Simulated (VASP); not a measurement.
Write the native input for VASP 6.6.1 that does the following.

```
Task                   : single point
Functional             : PBE
Potentials or basis    : VASP PAW PBE potentials, release 64 (La, Zr_sv, N)
Cutoff                 : 600 eV
k mesh                 : 12 × 12 × 14
Occupations            : gaussian, width 0.1 eV
Spin                   : no spin polarisation
Dipole correction      : no
Further INCAR settings : ALGO = Normal; EDIFF = 1e-06; NBANDS = 24
```

The structure of LaZrN2 lies in POSCAR:

```
LaZrN2
1.0
    4.3148290443      0.0000000000      0.0000000000
    0.0000000000      4.3148290443      0.0000000000
    0.0000000000      0.0000000000      3.5048466655
La Zr N
1 1 2
Direct
    0.5000000000      0.5000000000      0.5000000000
    0.0000000000      0.0000000000      0.0000000000
    0.5000000000      0.0000000000      0.0000000000
    0.0000000000      0.5000000000      0.0000000000
```

The cell was generated, and may not be a known phase.

The input as run:

INCAR

```
SYSTEM = LaZrN2
PREC = Accurate ; ENCUT = 600
EDIFF = 1E-6 ; ISMEAR = 0
SIGMA = 0.1 ; LREAL = .FALSE.
LASPH = .TRUE. ; NELM = 200
ALGO = Normal ; ISIF = 2
LWAVE = .FALSE. ; LCHARG = .FALSE.
GGA = PE ; NBANDS = 24
GGA_COMPAT = .FALSE. ; LMAXMIX = 6
```

KPOINTS

```
Automatic mesh
0
G
  12 12 14
  0 0 0
```

Potentials or basis: VASP PAW PBE potentials, release 64 (La, Zr_sv, N).

Launch:

```bash
$ cat potpaw_PBE.64/La/POTCAR potpaw_PBE.64/Zr_sv/POTCAR potpaw_PBE.64/N/POTCAR > POTCAR
$ mpirun -np 1 vasp_std > vasp.out
```

It gave:

- Pressure: -0.1 GPa
- Band gap on the k mesh: zero (an odd number of electrons rules out a gap without spin polarisation)

Caveat: spin-orbit coupling is left out, which moves the levels of the heavy elements; an odd number of electrons without spin polarisation forces a metal; a magnetic or distorted state may lie lower.

Wall time 8.5 min on 1 thread of Oxide Virtual Turin-like Processor (shared host), peak memory 0.56 GiB.
